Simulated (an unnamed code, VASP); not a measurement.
## Two plane-wave programs on Ta

```
CELL_PARAMETERS angstrom
4.67515 0.00000 0.00000
-2.33757 4.04880 0.00000
0.00000 0.00000 17.90860
ATOMIC_POSITIONS crystal
Ta 0.16667 0.33333 0.47295
Ta 0.50000 0.00000 0.50000
Ta 0.83333 0.66667 0.52705
```

Alike in both runs: functional r2SCAN; k mesh 10 × 10 × 1; occupations fermi-dirac, width 0.1 eV; no spin polarisation.

The unnamed code relaxed the structure, and its values are those at the end. VASP's run is a single point on that final structure, the one shown.

```csv
,VASP,unnamed code
version,VASP 6.6.1,unnamed code
potentials or method,"VASP PAW PBE potentials, release 64 (Ta_pv)","PAW with the unnamed code's default frozen-core files, scalar-relativistic"
plane-wave cutoff (eV),440,500
valence electrons in the cell,33,39
```

The unnamed code gave:

```
rms of the force components (eV/Å) : 0.001
```

Problem. Estimate VASP's values.

Solution. rms of the force components (eV/Å): 0.012.

VASP's potentials were made for PBE, not for r2SCAN. VASP's potentials hold 33 valence electrons a cell and the unnamed code's 39, so a difference there can come from the potentials and not from the codes. The unnamed code's warnings: stress scf threshold loose.

Spin-orbit coupling is off throughout.

Time and hardware:

- unnamed code: 95 s of wall time on 1 thread of an Intel Xeon 6975P-C (Granite Rapids), started by `dft run input.yaml --threads 1 --pin off --max-ram 3584MiB --backend cpu --events-out ev --progress --plain --runs-dir out`.

Each time is that of a single run on a shared host, so it is rough. The unnamed code's time covers its whole relaxation, of 7 steps. The unnamed code was a development build.
